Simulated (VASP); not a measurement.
Input of a VASP 6.6.1 run:

INCAR

```
  PREC = Accurate
  ENCUT = 1330
  EDIFF = 1E-6
  ISMEAR = 0
  SIGMA = 0.03
  LREAL = F
  LASPH = T
  NELM = 120
  ALGO = Normal
  ISIF = 2
  LWAVE = F
  LCHARG = T
  LELF = T
  LVHAR = T
  NBANDS = 16
  GGA_COMPAT = F
```

File KPOINTS:

```
regular mesh
0
Gamma
  14 14 14
```

POSCAR

```
GaN
1.0
    0.0000000000      2.1352350000      2.1032064750
    2.1352350000      0.0000000000      2.1032064750
    2.1352350000      2.1352350000      0.0000000000
Ga N
1 1
Direct
    0.0000000000      0.0000000000      0.0000000000
    0.5000000000      0.5000000000      0.5000000000
```

Potentials or basis: VASP PAW LDA potentials, release 64 (Ga_d, N_h).

Launch:

```bash
$ cat potpaw_LDA.64/Ga_d/POTCAR potpaw_LDA.64/N_h/POTCAR > POTCAR
$ mpirun -np 1 vasp_std > vasp.out
```

Problem. What does it give for the band gap on the k mesh?

Solution. 0.21 eV (least direct gap 2.59 eV).

Problem. Estimate the pressure.

Solution. -9.7 GPa.

Stress tensor (GPa, compression positive):
```
-10.44   0.00   0.00
  0.00 -10.44   0.00
  0.00   0.00  -8.13
```

Caveat: the cell differs from its parent crystal (strain +0.000 along x and y, -0.015 along z); the cell stands under tension; semilocal functionals underestimate gaps, and a narrow one can read as zero. A k mesh can miss the band edges.

Cost: the LDA single point behind this (2 atoms in its input) took 1.7 min on one MPI rank of AMD EPYC 9R45 (Zen 5). The host was shared, so the time is rough.
